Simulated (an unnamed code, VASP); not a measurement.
# RbCu in VASP and in the unnamed code

The input INCAR:

```
ALGO     = Normal         # electronic algorithm
EDIFF    = 1E-6           # SCF threshold, eV
ENCUT    = 600            # plane-wave cutoff, eV
GGA      = PE             # functional
GGA_COMPAT= F            
ISIF     = 2              # what is computed and relaxed
ISMEAR   = 0              # smearing method
LASPH    = T              # aspherical terms in the spheres
LCHARG   = F              # write CHGCAR
LREAL    = F              # projectors in reciprocal space
LWAVE    = F              # write WAVECAR
NBANDS   = 17             # bands
NELM     = 120            # most SCF steps
PREC     = Accurate       # precision mode
SIGMA    = 0.1            # smearing width, eV
```

KPOINTS

```
k-points
0
Gamma
  6 6 6
```

The input POSCAR:

```
RbCu
1.0
    3.7430009600      0.0000000000      0.0000000000
   -1.8715004800      3.2415339200      0.0000000000
    0.0000000000      0.0000000000      3.7058379800
Rb Cu
1 1
Direct
    0.3333333300      0.6666666700      0.5000000000
    0.0000000000      0.0000000000      0.0000000000
```

Input for the unnamed code:

```yaml
crystal:
  lattice:
    - [3.74300096, 0.0, 0.0]
    - [-1.87150048, 3.24153392, 0.0]
    - [0.0, 0.0, 3.70583798]
  atoms:
    - { symbol: Rb, position: [0.33333333, 0.66666667, 0.5] }
    - { symbol: Cu, position: [0.0, 0.0, 0.0] }
basis:
  ecutwfc: 420
kpoints:
  mp_grid: { grid: [6, 6, 6] }
hamiltonian:
  xc: pbe
scf:
  occupations: { method: gaussian, width: 0.1 }
  lower_state_search: "off"
output:
  forces: true
  stress: true
  eigenvalues: true
```

Change from the starting cell: species swapped into the MoP type (P-6m2, No. 187).

Alike in both runs: task single point; functional PBE; k mesh 6 × 6 × 6; occupations gaussian, width 0.1 eV; no spin polarisation.

|  | VASP | unnamed code |
| --- | --- | --- |
| version | VASP 6.6.1 | unnamed code |
| potentials or method | VASP PAW PBE potentials, release 64 (Rb_sv, Cu) | scalar-relativistic, plane waves, PAW |
| plane-wave cutoff (eV) | 600 | 420 |
| valence electrons in the cell | 20 | 28 |

The unnamed code gave:

```
gap on the k mesh at the Fermi level (eV)                     : none
pressure (GPa)                                                : 18.4
traceless stress, the component that is largest in VASP (GPa) : 4.38
```

Task: Which values does VASP return?

Result: gap on the k mesh at the Fermi level (eV): none; pressure (GPa): 18.6; traceless stress, the component that is largest in VASP (GPa): 4.43.

A gap of «none» marks a metal or a gap that the smearing closes. VASP's potentials hold 20 valence electrons a cell and the unnamed code's 28, so a difference there can come from the potentials and not from the codes.

How long it took:

- unnamed code: 2.4 s of wall time on 1 thread of an Arm Neoverse V1, started by `dft run input.yaml --threads 1 --pin off --max-ram 2560MiB --backend cpu --events-out ev --progress --plain --runs-dir out`.

Each run was timed once on a shared host, so it is rough. A time includes anything else that the run computed. The unnamed code was a development build.
